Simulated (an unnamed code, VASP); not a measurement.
# Rh: VASP beside the unnamed code

```
Rh
1.0
     2.77194    0.00000    0.00000
    -1.38597    2.40057    0.00000
     0.00000    0.00000    4.36206
Rh
2
Cartesian
  1.3860 0.8002 3.2715
  0.0000 1.6004 1.0905
```

Change from the starting cell: strain +0.015 along x and y, -0.015 along z, atoms carried along.

Alike in both runs: task single point; functional r2SCAN; k mesh 18 × 18 × 12; occupations gaussian, width 0.15 eV; no spin polarisation.

|  | VASP | unnamed code |
| --- | --- | --- |
| version | VASP 6.6.1 | unnamed code |
| potentials or method | VASP PAW PBE potentials, release 64 (Rh_pv) | scalar-relativistic, plane waves, PAW |
| plane-wave cutoff (eV) | 520 | 500 |
| valence electrons in the cell | 30 | 34 |

```csv
,VASP,unnamed code,unnamed code less VASP
gap on the k mesh at the Fermi level (eV),none,none,-
pressure (GPa),-11.6,-12.6,-0.93
"traceless stress, the component that is largest in VASP (GPa)",3.13,3.02,-0.102
```

VASP's potentials were made for PBE, not for r2SCAN. A gap of «none» marks a metal or a gap that the smearing closes. VASP's potentials hold 30 valence electrons a cell and the unnamed code's 34, so a difference there can come from the potentials and not from the codes.

Run times:

- unnamed code: 26 s of wall time on 1 thread of an Intel Xeon at 2.5 GHz (Skylake/Cascade Lake), started by `dft run input.yaml --threads 1 --pin off --max-ram 2560MiB --backend cpu --events-out ev --progress --plain --runs-dir out`.

Each time is that of a single run on a shared host, so it is rough. A run may also have computed things that aren't shown. The unnamed code was a development build.
